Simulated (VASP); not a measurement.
Dy3O2:

```
Dy O
1.0
     5.60977    0.00000    0.00000
    -2.80489    4.85821    0.00000
     0.00000    0.00000    3.86498
Dy O
3 2
Direct
  0.50000 0.00000 0.00000
  0.00000 0.50000 0.00000
  0.50000 0.50000 0.00000
  0.00000 0.00000 0.76221
  0.00000 0.00000 0.23779
```

The cell was generated, and may not be a known phase.

```yaml
Program: VASP 6.6.1
Task: relaxation of cell and atoms
Functional: PBE
Potentials_or_basis: VASP PAW PBE potentials, release 64 (Dy_3, O), 4f in core
Cutoff: 600 eV
k_mesh: 12 × 12 × 10
Occupations: gaussian, width 0.1 eV
Spin: no spin polarisation
```

At the start: pressure 1.0 GPa; volume 21.07 Å³/atom.

Problem. How do energy, volume and symmetry change on relaxing?

Solution. Over 18 steps the energy falls by 64.2 meV/atom and the volume is 22.39 Å³/atom (+6.3 %); space group P6/mmm (No. 191, to 0.1 Å) before and after.

The path:
| step | energy change (eV) | largest force (eV/Å) | pressure (GPa) | volume (Å³) |
| --- | --- | --- | --- | --- |
| 1 | 0.0000 | 0.3016 | 0.98 | 105.33 |
| 2 | -0.0161 | 0.3575 | 0.12 | 107.30 |
| 3 | -0.0269 | 0.6441 | -1.55 | 112.04 |
| 4 | -0.0329 | 0.7132 | -1.63 | 112.41 |
| 5 | -0.0564 | 0.9393 | -1.86 | 113.52 |
| 6 | -0.1275 | 1.3246 | -2.19 | 115.75 |
| 7 | -0.2472 | 0.1925 | -2.20 | 120.32 |
| 8 | -0.2467 | 0.5429 | -2.28 | 119.69 |
| 9 | -0.2479 | 0.3591 | -2.25 | 120.03 |
| 10 | -0.2676 | 0.5928 | -1.29 | 118.44 |
| 11 | -0.2679 | 0.4754 | -1.40 | 118.62 |
| 12 | -0.2862 | 0.3856 | -1.08 | 117.10 |
| 13 | -0.3156 | 0.1199 | 0.02 | 112.63 |
| 14 | -0.3166 | 0.0600 | 0.30 | 111.67 |
| 15 | -0.3196 | 0.0014 | 0.16 | 111.80 |
| 16 | -0.3207 | 0.0629 | 0.01 | 111.94 |
| 17 | -0.3208 | 0.0421 | 0.06 | 111.97 |
| 18 | -0.3208 | 0.0012 | 0.04 | 111.95 |

Final structure:
```xyz
5
Lattice="5.8122 0.0000 0.0000 -2.9061 5.0335 0.0000 0.0000 0.0000 3.8267" Properties=species:S:1:pos:R:3 pbc="T T T"
Dy    2.9061    0.0000    0.0000
Dy   -1.4531    2.5168    0.0000
Dy    1.4531    2.5168    0.0000
O     0.0000    0.0000    3.0841
O     0.0000    0.0000    0.7425
```

Caveat: an odd number of electrons without spin polarisation forces a metal; a magnetic or distorted state may lie lower; the run has no spin polarisation.

The PBE cell relaxation behind this (5 atoms in its input) needed 33 min on one MPI rank of Intel Xeon 6975P-C (Granite Rapids). Command: `mpirun -np 1 vasp_std > vasp.out`. The host was shared, so the time is rough.
